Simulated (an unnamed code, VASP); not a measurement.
## Two plane-wave programs on AlB3P4

POSCAR

```
AlB3P4
1.0
    4.7545667832      0.0000000000      0.0000000000
    0.0000000000      4.7545667832      0.0000000000
    0.0000000000      0.0000000000      4.7545667832
B P Al
3 4 1
Direct
    0.5000000000      0.0000000000      0.0000000000
    0.0000000000      0.5000000000      0.0000000000
    0.0000000000      0.0000000000      0.5000000000
    0.7678600614      0.2321399386      0.2321399386
    0.2321399386      0.7678600614      0.2321399386
    0.2321399386      0.2321399386      0.7678600614
    0.7678600614      0.7678600614      0.7678600614
    0.5000000000      0.5000000000      0.5000000000
```

The input INCAR.step1:

```
SYSTEM = AlB3P4
PREC = Accurate
ENCUT = 550
ISMEAR = 0
SIGMA = 0.01
LREAL = .False.
LASPH = .True.
NELM = 120
NBANDS = 26
GGA = PE
ALGO = Normal
EDIFF = 1E-5
LWAVE = .True.
LCHARG = .False.
GGA_COMPAT = .False.
```

The input INCAR.step2:

```
SYSTEM = AlB3P4
PREC = Accurate
ENCUT = 550
EDIFF = 1E-6
ISMEAR = 0
SIGMA = 0.01
LREAL = .False.
LASPH = .True.
NELM = 120
ALGO = Normal
ISIF = 2
LWAVE = .False.
LCHARG = .True.
METAGGA = R2SCAN
LMIXTAU = .True.
LELF = .True.
LVHAR = .True.
NBANDS = 26
ISTART = 1
GGA_COMPAT = .False.
```

File KPOINTS:

```
Automatic mesh
0
Gamma
  4 4 4
  0 0 0
```

Input for the unnamed code:

```yaml
crystal:
  lattice:
    - [4.7545667832, 0.0, 0.0]
    - [0.0, 4.7545667832, 0.0]
    - [0.0, 0.0, 4.7545667832]
  atoms:
    - { symbol: B, position: [0.5, 0.0, 0.0] }
    - { symbol: P, position: [0.7678600614, 0.2321399386, 0.2321399386] }
    - { symbol: B, position: [0.0, 0.5, 0.0] }
    - { symbol: P, position: [0.2321399386, 0.7678600614, 0.2321399386] }
    - { symbol: B, position: [0.0, 0.0, 0.5] }
    - { symbol: P, position: [0.2321399386, 0.2321399386, 0.7678600614] }
    - { symbol: Al, position: [0.5, 0.5, 0.5] }
    - { symbol: P, position: [0.7678600614, 0.7678600614, 0.7678600614] }
kpoints:
  mp_grid: { grid: [4, 4, 4] }
hamiltonian:
  xc: r2scan
scf:
  occupations: { method: fixed }
  n_extra_bands: 6
output:
  forces: true
  stress: true
  eigenvalues: true
```

Alike in both runs: task single point; functional r2SCAN; k mesh 4 × 4 × 4; no spin polarisation.

|  | VASP | unnamed code |
| --- | --- | --- |
| version | VASP 6.6.1 | unnamed code |
| potentials or method | VASP PAW PBE potentials, release 64 (B, P, Al) | plane waves, PAW |
| plane-wave cutoff (eV) | 550 | 500 |
| occupations | gaussian, width 0.01 eV | fixed |
| valence electrons in the cell | 32 | 32 |

```tsv
	VASP	unnamed code	unnamed code less VASP
gap on the k mesh at the Fermi level (eV)	1.19	1.17	-0.017
pressure (GPa)	4.1	4.5	+0.44
rms of the force components (eV/Å)	0.030	0.039	+0.0097
```

VASP's potentials were made for PBE, not for r2SCAN.

How long it took:

- unnamed code: 3.4 s of wall time on 2 threads of an Arm Neoverse V1, started by `dft run input.yaml --threads 2 --pin off --max-ram 3686MiB --backend cpu --events-out ev --progress --plain --runs-dir out`.

Each time is that of a single run on a host shared with other jobs, which can slow it. A run may also have computed things that aren't shown. The unnamed code was a development build. These times show the scale of the cost.
